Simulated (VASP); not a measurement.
Here is a VASP 6.6.1 calculation.

Contents of INCAR:

```
SYSTEM = NaNb2O5
PREC = Accurate
ENCUT = 600
EDIFF = 1E-6
ISMEAR = 0
SIGMA = 0.2
LREAL = .FALSE.
LASPH = .TRUE.
NELM = 120
ALGO = Normal
ISIF = 2
LWAVE = .FALSE.
LCHARG = .TRUE.
GGA = PE
LELF = .TRUE.
LVHAR = .TRUE.
NBANDS = 42
GGA_COMPAT = .FALSE.
```

Contents of KPOINTS:

```
Automatic mesh
0
G
  6 6 6
  0 0 0
```

The input POSCAR:

```
NaNb2O5
1.0
    0.0000000000      0.0000000000      3.9303607865
    6.6419852630      0.0000000000      0.0000000000
   -3.3209926315      5.7521279693      0.0000000000
Na Nb O
1 2 5
Direct
    0.0000000000      0.0000000000      0.0000000000
    0.5000000000      0.3333333333      0.6666666667
    0.5000000000      0.6666666667      0.3333333333
    0.0000000000      0.3333333333      0.6666666667
    0.5000000000      0.0000000000      0.5000000000
    0.5000000000      0.5000000000      0.5000000000
    0.5000000000      0.5000000000      1.0000000000
    0.0000000000      0.6666666667      0.3333333333
```

Potentials or basis: VASP PAW PBE potentials, release 64 (Na_pv, Nb_sv, O).

Command:

```sh
$ cat potpaw_PBE.64/Na_pv/POTCAR potpaw_PBE.64/Nb_sv/POTCAR potpaw_PBE.64/O/POTCAR > POTCAR
$ mpirun -np 1 vasp_std > vasp.out
```

Question: Predict the band gap on the k mesh.

Answer: Zero (an odd number of electrons rules out a gap without spin polarisation).

Question: What does it give for the pressure?

Answer: -0.6 GPa.

Stress tensor (GPa, compression positive):
```
-0.40  0.00  0.00
 0.00 -0.40  0.00
 0.00  0.00 -0.95
```

Caveat: an odd number of electrons without spin polarisation forces a metal; a magnetic or distorted state may lie lower.

The PBE single point behind this (8 atoms in its input) took 3.3 min (wall time) on one MPI rank of Intel Xeon 8481C. The host was shared with other jobs.
